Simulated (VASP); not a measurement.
Set up this calculation in VASP 6.6.1, as the native input.

```
Task                   : single point
Functional             : LDA
Potentials or basis    : VASP PAW LDA potentials, release 64 (Ga_d, As)
Cutoff                 : 400 eV
k mesh                 : 12 × 12 × 1
Occupations            : gaussian, width 0.02 eV
Spin                   : no spin polarisation
Dipole correction      : yes
Further INCAR settings : ALGO = Normal; EDIFF = 1e-06; NBANDS = 16; NELMDL = -8
```

The structure of GaAs lies in POSCAR:

```
GaAs
1.0
    3.9600000000      0.0000000000      0.0000000000
   -1.9800000000      3.4294605990      0.0000000000
    0.0000000000      0.0000000000     28.0000000000
Ga As
1 1
Direct
    0.3333333333      0.6666666667      0.5076607143
    0.6666666667      0.3333333333      0.4923392857
```

These files were run (other wordings do the same):

INCAR

```
SYSTEM = GaAs
  PREC = Accurate
  ENCUT = 400
  EDIFF = 1E-6
  ISMEAR = 0
  SIGMA = 0.02
  LREAL = .False.
  LASPH = .True.
  NELM = 120
  ALGO = Normal
  ISIF = 2
  LWAVE = .False.
  LCHARG = .True.
  LDIPOL = .True.
  IDIPOL = 3
  DIPOL = 0.5 0.5 0.500
  GGA = CA
  LELF = .True.
  LVHAR = .True.
  LVACPOTAV = .True.
  NBANDS = 16
  GGA_COMPAT = .False.
  NELMDL = -8
```

KPOINTS

```
regular mesh
0
Gamma
  12 12 1
  0 0 0
```

Potentials or basis: VASP PAW LDA potentials, release 64 (Ga_d, As).

Launch:

```sh
$ cat potpaw_LDA.64/Ga_d/POTCAR potpaw_LDA.64/As/POTCAR > POTCAR
$ mpirun -np 1 vasp_std > vasp.out
```

Results of the run:

| Quantity | Value |
| --- | --- |
| Largest force | 0.211 eV/Å |
| Band gap on the k mesh | 1.02 eV (least direct gap 1.39 eV) |

It took 2.9 min on 1 thread of Intel Xeon 8481C, with other jobs on the host, peak memory 0.34 GiB.
